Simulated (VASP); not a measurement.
## SnO2: single point with PBE

The system is SnO2.

```
Sn O
1.0
     3.02327    0.00000    0.00000
     0.00000    4.96468    0.00000
     0.00000    0.00000    5.97696
Sn O
1 2
Direct
  0.50000 0.50000 0.00000
  0.00000 0.50000 0.77572
  0.00000 0.50000 0.22428
```

```yaml
Program: VASP 6.6.1
Task: single point
Functional: PBE
Potentials_or_basis: VASP PAW PBE potentials, release 64 (Sn_d, O)
Cutoff: 520 eV
k_mesh: 9 × 6 × 5
Occupations: gaussian, width 0.01 eV
Spin: no spin polarisation
Dipole_correction: no
Further_INCAR_settings: ALGO = Normal; EDIFF = 1e-06; NBANDS = 20
```

```json
{
 "Pressure": "0.8 GPa",
 "Largest force": "0.095 eV/Å",
 "Band gap on the k mesh": "1.29 eV (least direct gap 1.85 eV)"
}
```

Forces in eV/Å, atoms in the order of the input:
```
Sn   0.000  0.000  0.000
O    0.000  0.000 -0.095
O    0.000  0.000  0.095
```

Stress tensor (GPa, compression positive):
```
1.04 0.00 0.00
0.00 0.42 0.00
0.00 0.00 0.81
```

Levels at points of the mesh, in eV from the valence-band top:
```csv
k point,band 10,band 11,band 12,band 13,band 14,band 15,band 16,band 17
"(0.00, 0.00, 0.00)",-2.30,-0.98,-0.78,-0.56,1.29,4.67,6.37,6.78
"(0.00, 0.50, 0.00)",-2.30,-1.07,-0.78,-0.56,2.05,3.22,7.34,7.72
```

Wall time 2.9 min on 1 thread of Oxide Virtual Turin-like Processor, with other jobs on the host, peak memory 0.22 GiB.

Caveat: spin-orbit coupling is left out, which moves the levels of the heavy elements. A k mesh can miss the band edges.
